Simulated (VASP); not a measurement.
Hf6ZnO16 (a cell with a defect), 23 atoms in the cell. The cell holds a defect, 23 atoms: a = 7.471 Å, b = 6.784 Å, c = 7.336 Å, α = 63.75°, β = 65.72°, γ = 61.72°. 

```yaml
Program: VASP 6.6.1
Task: single point
Functional: PBE
Potentials_or_basis: VASP PAW PBE potentials, release 64 (Hf_pv, Zn, O)
Cutoff: 520 eV
k_mesh: 1 × 1 × 1, shifted
Occupations: fermi-dirac, width 0.01 eV
Spin: no spin polarisation
Dipole_correction: no
Charge: -4
Further_INCAR_settings: ALGO = Normal; EDIFF = 1e-06; NBANDS = 101; NELECT = 172.0
```

Potentials or basis: VASP PAW PBE potentials, release 64 (Hf_pv, Zn, O).

The run is started by

```sh
$ cat potpaw_PBE.64/Hf_pv/POTCAR potpaw_PBE.64/Zn/POTCAR potpaw_PBE.64/O/POTCAR > POTCAR
$ mpirun -np 1 vasp_std > vasp.out
```

Hardware: 1 thread of Intel(R) Xeon(R) Processor (Emerald Rapids), on a shared host.

Problem. How long does it take, and how much memory?

Solution. It took 3.7 min on 1 thread of Intel(R) Xeon(R) Processor (Emerald Rapids), with other jobs on the host, peak memory 0.41 GiB. Counts: scf iterations 18, k points 2.
